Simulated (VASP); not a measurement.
# Ba2MnWCl6 (Fm-3m) in VASP: notebook

The runs below take Ba2MnWCl6 through single point, with PBE.

Program: VASP 6.6.1. These are calculated values, not measurements. Logs are shortened: lines on timing, memory, paths and dates and some standing lists are left out, and cuts for length are marked.

## Step 1: The cell of the first run

The structure is cubic, space group Fm-3m (No. 225). Conventional cell: a = 10.041 Å, b = 10.041 Å, c = 10.041 Å, α = 90.00°, β = 90.00°, γ = 90.00°. Within 4.7 Å of Ba (site symmetry -43m) lie 12 Cl at 3.55 Å and 4 Mn at 4.35 Å and 4 W at 4.35 Å. Within 3.3 Å of Cl (site symmetry 4mm) lie 1 Mn at 2.51 Å and 1 W at 2.51 Å. Mn (site symmetry m-3m) has 6 Cl at 2.51 Å within 3.3 Å. Within 3.3 Å of W (site symmetry m-3m) lie 6 Cl at 2.51 Å.

## Step 2: Single point, PBE

The input, INCAR:

```
PREC = Accurate
ENCUT = 500
EDIFF = 1E-6
ISMEAR = -1
SIGMA = 0.1
LREAL = F
LASPH = T
NELM = 120
ALGO = Normal
ISIF = 2
LWAVE = F
LCHARG = F
GGA = PE
NBANDS = 56
GGA_COMPAT = F
```

The input, KPOINTS:

```
Automatic mesh
0
Gamma
  3 3 3
```

The input, POSCAR:

```
Ba2MnWCl6
1.0
    0.0000000000      5.0203140000      5.0203140000
    5.0203140000      0.0000000000      5.0203140000
    5.0203140000      5.0203140000      0.0000000000
Ba Cl Mn W
2 6 1 1
Direct
    0.2500000000      0.2500000000      0.2500000000
    0.7500000000      0.7500000000      0.7500000000
    0.7500000000      0.2500000000      0.2500000000
    0.2500000000      0.7500000000      0.2500000000
    0.2500000000      0.7500000000      0.7500000000
    0.7500000000      0.2500000000      0.7500000000
    0.2500000000      0.2500000000      0.7500000000
    0.7500000000      0.7500000000      0.2500000000
    0.0000000000      0.0000000000      0.0000000000
    0.5000000000      0.5000000000      0.5000000000
```

Potentials or basis: VASP PAW PBE potentials, release 64 (Ba_sv, Cl, Mn_pv, W_sv).

Started as:

```bash
$ cat potpaw_PBE.64/Ba_sv/POTCAR potpaw_PBE.64/Cl/POTCAR potpaw_PBE.64/Mn_pv/POTCAR potpaw_PBE.64/W_sv/POTCAR > POTCAR
$ mpirun -np 1 vasp_std > vasp.out
```

OUTCAR:

```text
PREC = Accurate
   ENCUT = 500
   EDIFF = 1E-6
   ISMEAR = -1
   LREAL = F
   LASPH = T
   NELM = 120
   ISIF = 2
   GGA = PE

 ion  position               nearest neighbor table
   1  0.250  0.250  0.250-   3 3.55   4 3.55   7 3.55   5 3.55   6 3.55   7 3.55   4 3.55   5 3.55
                             8 3.55   3 3.55   6 3.55   8 3.55
   2  0.750  0.750  0.750-   5 3.55   6 3.55   8 3.55   3 3.55   4 3.55   8 3.55   3 3.55   6 3.55
                             7 3.55   4 3.55   5 3.55   7 3.55
   3  0.750  0.250  0.250-   9 2.51  10 2.51   1 3.55   2 3.55   2 3.55   1 3.55
   4  0.250  0.750  0.250-   9 2.51  10 2.51   1 3.55   2 3.55   1 3.55   2 3.55
   5  0.250  0.750  0.750-   9 2.51  10 2.51   2 3.55   1 3.55   1 3.55   2 3.55
   6  0.750  0.250  0.750-   9 2.51  10 2.51   2 3.55   1 3.55   2 3.55   1 3.55
   7  0.250  0.250  0.750-   9 2.51  10 2.51   1 3.55   1 3.55   2 3.55   2 3.55
   8  0.750  0.750  0.250-   9 2.51  10 2.51   2 3.55   2 3.55   1 3.55   1 3.55
   9  0.000  0.000  0.000-   3 2.51   4 2.51   5 2.51   6 2.51   7 2.51   8 2.51
  10  0.500  0.500  0.500-   3 2.51   4 2.51   5 2.51   6 2.51   7 2.51   8 2.51

  LATTYP: Found a face centered cubic cell.
 ALAT       =    10.0406280000

  Lattice vectors:

 A1 = (   0.0000000000,   5.0203140000,   5.0203140000)
 A2 = (   5.0203140000,   0.0000000000,   5.0203140000)
 A3 = (   5.0203140000,   5.0203140000,   0.0000000000)

Analysis of symmetry for initial positions (statically):
=====================================================================
 Subroutine PRICEL returns:
 Original cell was already a primitive cell.

 Routine SETGRP: Setting up the symmetry group for a
 face centered cubic supercell.

 Subroutine GETGRP returns: Found 48 space group operations
 (whereof 48 operations were pure point group operations)
 out of a pool of 48 trial point group operations.

The static configuration has the point symmetry O_h .

Analysis of symmetry for dynamics (positions and initial velocities):
=====================================================================
 Subroutine PRICEL returns:
 Original cell was already a primitive cell.

 Routine SETGRP: Setting up the symmetry group for a
 face centered cubic supercell.

 Subroutine GETGRP returns: Found 48 space group operations
 (whereof 48 operations were pure point group operations)
 out of a pool of 48 trial point group operations.

The dynamic configuration has the point symmetry O_h .

 Subroutine INISYM returns: Found 48 space group operations
 (whereof 48 operations are pure point group operations),
 and found     1 'primitive' translations

----------------------------------------------------------------------------------------

                                     Primitive cell

  volume of cell :     253.0595

  direct lattice vectors                    reciprocal lattice vectors
     0.000000000  5.020314000  5.020314000    -0.099595364  0.099595364  0.099595364
     5.020314000  0.000000000  5.020314000     0.099595364 -0.099595364  0.099595364
     5.020314000  5.020314000  0.000000000     0.099595364  0.099595364 -0.099595364

  length of vectors
     7.099796146  7.099796146  7.099796146     0.172504231  0.172504231  0.172504231

  position of ions in fractional coordinates (direct lattice)
     0.250000000  0.250000000  0.250000000
     0.750000000  0.750000000  0.750000000
     0.750000000  0.250000000  0.250000000
     0.250000000  0.750000000  0.250000000
     0.250000000  0.750000000  0.750000000
     0.750000000  0.250000000  0.750000000
     0.250000000  0.250000000  0.750000000
     0.750000000  0.750000000  0.250000000
     0.000000000  0.000000000  0.000000000
     0.500000000  0.500000000  0.500000000

  ion indices of the primitive-cell ions
   primitive index   ion index
                 1           1
                 2           2
                 3           3
                 4           4
                 5           5
                 6           6
                 7           7
                 8           8
                 9           9
                10          10

----------------------------------------------------------------------------------------

 KPOINTS: Automatic mesh

Automatic generation of k-mesh.
 Grid dimensions read from file:
 generate k-points for:    3    3    3

 Generating k-lattice:

  Cartesian coordinates                     Fractional coordinates (reciprocal lattice)
    -0.033198455  0.033198455  0.033198455     0.333333333  0.000000000  0.000000000
     0.033198455 -0.033198455  0.033198455     0.000000000  0.333333333  0.000000000
     0.033198455  0.033198455 -0.033198455     0.000000000  0.000000000  0.333333333

  Length of vectors
     0.057501410  0.057501410  0.057501410

  Shift w.r.t. Gamma in fractional coordinates (k-lattice)
     0.000000000  0.000000000  0.000000000

 Subroutine IBZKPT returns following result:
 ===========================================

 Found      4 irreducible k-points:

 Following reciprocal coordinates:
            Coordinates               Weight
  0.000000  0.000000  0.000000      1.000000
  0.333333  0.000000  0.000000      8.000000
  0.333333  0.333333  0.000000      6.000000
 -0.333333  0.333333  0.000000     12.000000
   k-points           NKPTS =      4   k-points in BZ     NKDIM =      4   number of bands    NBANDS=     56
   number of dos      NEDOS =    301   number of ions     NIONS =     10
   total plane-waves  NPLWV = 157464
   dimension x,y,z NGX =    54 NGY =   54 NGZ =   54
   dimension x,y,z NGXF=   108 NGYF=  108 NGZF=  108
   ions per type =               2   6   1   1
   NGX,Y,Z   is equivalent  to a cutoff of  12.64, 12.64, 12.64 a.u.
   NGXF,Y,Z  is equivalent  to a cutoff of  25.29, 25.29, 25.29 a.u.
 SYSTEM =  unknown system
   PREC   = accura    normal or accurate (medium, high low for compatibility)
   ISTART =      0    job   : 0-new  1-cont  2-samecut
   ICHARG =      2    charge: 1-file 2-atom 10-const
   ISPIN  =      1    spin polarized calculation?
   LNONCOLLINEAR =      F non collinear calculations
   LSORBIT =      F    spin-orbit coupling
   LASPH  =      T    aspherical Exc in radial PAW
   ENCUT  =  500.0 eV  36.75 Ry    6.06 a.u.  12.94 12.94 12.94*2*pi/ulx,y,z
   NELM   =    120;   NELMIN=  2; NELMDL= -5     # of ELM steps
   EDIFF  = 0.1E-05   stopping-criterion for ELM
   LREAL  =      F    real-space projection
   EDIFFG = 0.1E-04   stopping-criterion for IOM
   NSW    =      0    number of steps for IOM
   IBRION =     -1    ionic relax: 0-MD 1-quasi-New 2-CG
   NFREE  =      0    steps in history (QN), initial steepest desc. (CG)
   ISIF   =      2    stress and relaxation
   ISYM   =      2    0-nonsym 1-usesym 2-fastsym
   POTIM  = 0.5000    time-step for ionic-motion
   TEBEG  =    0.0;   TEEND  =   0.0 temperature during run
   PSTRESS=    0.0 pullay stress
   NELECT =      89.0000    total number of electrons
   NUPDOWN=      -1.0000    fix difference up-down
   EMIN   =  10.00;   EMAX   =-10.00  energy-range for DOS
   EFERMI =   0.00;   METHOD = LEGACY
   ISMEAR =    -1;   SIGMA  =   0.10  broadening in eV -4-tet -1-fermi 0-gaus
   EFERMI_NEDOS =   21; number of points for ismear=-14 and -15
   IALGO  =     38    algorithm
   IMIX   =      4    mixing-type and parameters
     AMIX     =   0.40;   BMIX     =  1.00
     AMIX_MAG =   1.60;   BMIX_MAG =  1.00
  volume/ion in A,a.u.               =      25.31       170.77
  Fermi-wavevector in a.u.,A,eV,Ry     =   1.155573  2.183716 18.168517  1.335348
  Thomas-Fermi vector in A             =   2.292200
   LORBIT       =      0    0 simple, 1 ext, 2 COOP (PROOUT), +10 PAW based schemes
   GGA     = PE    functional components
   LHFCALC =     F    Hartree Fock is set to
   AEXX    =    0.0000 exact exchange contribution
   IVDW    =     0    specifies the selected vdW correction
   LEPSILON=     F    determine dielectric tensor
   LRPA    =     F    only Hartree local field effects (RPA)
 non-spin polarized calculation
  energy-cutoff  :      500.00
  volume of cell :      253.06
 maximum number of plane-waves:      6435
 NGX is ok and might be reduce to    54

 number of electron      88.9999988 magnetization

 Free energy of the ion-electron system (eV)
  ---------------------------------------------------
  ext. energy  EPLUGINS =         0.00000000
  ---------------------------------------------------
  free energy    TOTEN  =       -44.70822910 eV

  energy without entropy =      -44.15091259  energy(sigma->0) =      -44.42957085

 E-fermi :   5.8668     XC(G=0):  -9.2598

 val. band max:        5.8528111970   @ k =   0.3333   0.3333   0.0000
 cond. band min:       5.9076427427   @ k =   0.0000   0.0000   0.0000
 fundamental gap:      0.0548315457
 Fermi energy:         5.8668305683

 k-point     1 :       0.0000    0.0000    0.0000
  band No.  band energies     occupation
      1     -68.2848      2.00000
      2     -41.5839      2.00000
      3     -41.5839      2.00000
      4     -41.5839      2.00000
      5     -32.5932      2.00000
      6     -32.5932      2.00000
[... 48 lines left out ...]
     55       7.6311      0.00000
     56       7.6492      0.00000

 k-point     2 :       0.3333    0.0000    0.0000
  band No.  band energies     occupation
      1     -68.2849      2.00000
      2     -41.5840      2.00000
      3     -41.5840      2.00000
      4     -41.5840      2.00000
      5     -32.5933      2.00000
      6     -32.5933      2.00000
[... 48 lines left out ...]
     55       7.9088      0.00000
     56       7.9803      0.00000

 k-point     3 :       0.3333    0.3333    0.0000
  band No.  band energies     occupation
      1     -68.2849      2.00000
      2     -41.5840      2.00000
      3     -41.5839      2.00000
      4     -41.5839      2.00000
      5     -32.5933      2.00000
      6     -32.5933      2.00000
[... 48 lines left out ...]
     55       7.9155      0.00000
     56       7.9155      0.00000

 k-point     4 :      -0.3333    0.3333    0.0000
  band No.  band energies     occupation
      1     -68.2848      2.00000
      2     -41.5840      2.00000
      3     -41.5840      2.00000
      4     -41.5839      2.00000
      5     -32.5933      2.00000
      6     -32.5933      2.00000
[... 48 lines left out ...]
     55       7.9765      0.00000
     56       7.9837      0.00000

------------------------ aborting loop because EDIFF is reached ----------------------------------------

  FORCE on cell =-STRESS in cart. coord.  units (eV):
  Direction    XX          YY          ZZ          XY          YZ          ZX
  --------------------------------------------------------------------------------------
  -------------------------------------------------------------------------------------
  Total       -5.5024552     -5.5024552     -5.5024552      0.0000000     -0.0000000      0.0000000
  in kB      -34.8372976    -34.8372976    -34.8372976      0.0000000     -0.0000000      0.0000000
  external PRESSURE =     -34.8372976 kB  Pullay stress =       0.0000000 kB

 VOLUME and BASIS-vectors are now :
 -----------------------------------------------------------------------------
  energy-cutoff  :      500.00
  volume of cell :      253.06
      direct lattice vectors                 reciprocal lattice vectors
     0.000000000  5.020314000  5.020314000    -0.099595364  0.099595364  0.099595364
     5.020314000  0.000000000  5.020314000     0.099595364 -0.099595364  0.099595364
     5.020314000  5.020314000  0.000000000     0.099595364  0.099595364 -0.099595364

 POSITION                                       TOTAL-FORCE (eV/Angst)
 -----------------------------------------------------------------------------------
      2.51016      2.51016      2.51016        -0.000000      0.000000      0.000000
      7.53047      7.53047      7.53047        -0.000000      0.000000      0.000000
      2.51016      5.02031      5.02031        -0.197103      0.000000      0.000000
      5.02031      2.51016      5.02031        -0.000000     -0.197103      0.000000
      7.53047      5.02031      5.02031         0.197103      0.000000      0.000000
      5.02031      7.53047      5.02031        -0.000000      0.197103      0.000000
      5.02031      5.02031      2.51016        -0.000000      0.000000     -0.197103
      5.02031      5.02031      7.53047        -0.000000      0.000000      0.197103
      0.00000      0.00000      0.00000        -0.000000      0.000000      0.000000
      5.02031      5.02031      5.02031        -0.000000      0.000000      0.000000
 -----------------------------------------------------------------------------------
    total drift:                                0.000000      0.000000      0.000000

  FREE ENERGIE OF THE ION-ELECTRON SYSTEM (eV)
  ---------------------------------------------------
  free  energy   TOTEN  =       -44.7082291020 eV

  energy  without entropy=      -44.1509125900  energy(sigma->0) =      -44.42957085
```

Wall time 2.5 min (1 thread of Intel Xeon 8481C, shared host); peak memory 0.41 GiB.

Results:

```
Free energy            : -44.7082 eV
Pressure               : -3.5 GPa
Band gap on the k mesh : zero (an odd number of electrons rules out a gap without spin polarisation)
```

Caveat: the k points lie up to 0.36 Å⁻¹ apart, too coarse for converged energies and pressures of a metal; spin-orbit coupling is left out, which moves the levels of the heavy elements; an odd number of electrons without spin polarisation forces a metal; a magnetic or distorted state may lie lower; the run has no spin polarisation; semilocal functionals often make such compounds metallic where correlation or magnetic order opens a gap, which also shifts bond lengths. Spin polarisation is off, so any magnetic state and its effect on volume and gap are missing.

## Step 3: Single point, PBE

The input, INCAR:

```
SYSTEM = Ba2MnWCl6
ALGO = Normal
EDIFF = 1E-6
ENCUT = 500
GGA = PE
GGA_COMPAT = .FALSE.
ISIF = 2
ISMEAR = -1
LASPH = .TRUE.
LCHARG = .TRUE.
LELF = .TRUE.
LREAL = .FALSE.
LVHAR = .TRUE.
LWAVE = .FALSE.
NBANDS = 56
NELM = 120
PREC = Accurate
SIGMA = 0.1
```

The input, KPOINTS:

```
k-points
0
G
  3 3 3
  0 0 0
```

POSCAR is that of step 2.

Potentials or basis: VASP PAW PBE potentials, release 64 (Ba_sv, Cl, Mn_pv, W_sv).

Started as:

```bash
$ cat potpaw_PBE.64/Ba_sv/POTCAR potpaw_PBE.64/Cl/POTCAR potpaw_PBE.64/Mn_pv/POTCAR potpaw_PBE.64/W_sv/POTCAR > POTCAR
$ mpirun -np 1 vasp_std > vasp.out
```

Wall time 70 s (1 thread of Intel Xeon 8481C, shared host); peak memory 0.42 GiB.

It converged, with:

```
Free energy            : -44.7082 eV
Pressure               : -3.5 GPa
Band gap on the k mesh : zero (an odd number of electrons rules out a gap without spin polarisation)
```

Levels at points of the mesh, in eV from the Fermi level:
```
           k point  band 42  band 43  band 44  band 45  band 46  band 47  band 48  band 49
(0.00, 0.00, 0.00)    -1.28    -0.23    -0.23     0.04     0.04     0.15     0.30     0.30
```

Caveat: the k points lie up to 0.36 Å⁻¹ apart, too coarse for converged energies and pressures of a metal; spin-orbit coupling is left out, which moves the levels of the heavy elements; an odd number of electrons without spin polarisation forces a metal; a magnetic or distorted state may lie lower; the run has no spin polarisation; semilocal functionals often make such compounds metallic where correlation or magnetic order opens a gap, which also shifts bond lengths.

The gap in the log of VASP goes by the Fermi energy; the results here count the filled bands.